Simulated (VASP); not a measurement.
Wanted: the native input for a VASP 6.6.1 run.

- Task: single point
- Functional: PBE
- Potentials or basis: VASP PAW PBE potentials, release 64 (C)
- Cutoff: 520 eV
- k mesh: 18 × 18 × 2
- Occupations: fermi-dirac, width 0.15 eV
- Spin: no spin polarisation
- Dipole correction: no
- Further INCAR settings: ALGO = Normal; EDIFF = 1e-07; NBANDS = 36

The structure of C lies in POSCAR:

```
C
1.0
    2.4665338276      0.0000000000      0.0000000000
   -1.2332669138      2.1360809540      0.0000000000
    0.0000000000      0.0000000000     26.7908382331
C
12
Direct
    0.6666666667      0.3333333333      0.9509008180
    0.6666666667      0.3333333333      0.4509014876
    0.6666666667      0.3333333333      0.7805897692
    0.6666666667      0.3333333333      0.2805903053
    0.0000000000      0.0000000000      0.6155088692
    0.3333333333      0.6666666667      0.2805897692
    0.0000000000      0.0000000000      0.1155088692
    0.6666666667      0.3333333333      0.6155087407
    0.3333333333      0.6666666667      0.7805903053
    0.3333333333      0.6666666667      0.1155087407
    0.3333333333      0.6666666667      0.4509008180
    0.3333333333      0.6666666667      0.9509014876
```

One way to write it, as run:

INCAR

```
SYSTEM = C
ALGO = Normal
EDIFF = 1E-7
ENCUT = 520
GGA = PE
ISIF = 2
ISMEAR = -1
LASPH = .TRUE.
LCHARG = .TRUE.
LELF = .TRUE.
LREAL = .FALSE.
LVHAR = .TRUE.
LWAVE = .FALSE.
NBANDS = 36
NELM = 100
PREC = Accurate
SIGMA = 0.15
```

KPOINTS

```
k-points
0
G
  18 18 2
  0 0 0
```

Potentials or basis: VASP PAW PBE potentials, release 64 (C).

Command:

```bash
$ cat potpaw_PBE.64/C/POTCAR > POTCAR
$ mpirun -np 1 vasp_std > vasp.out
```

It gave:

* Pressure: 0.3 GPa
* Band gap on the k mesh: zero (filled and empty bands touch)

Caveat: this functional lacks dispersion, which binds layers or chains, so the pressure and a relaxed spacing across them are unreliable.

It took 4.4 min on 1 thread of Intel(R) Xeon(R) Platinum 8488C (Sapphire Rapids), on a shared host, peak memory 0.39 GiB.
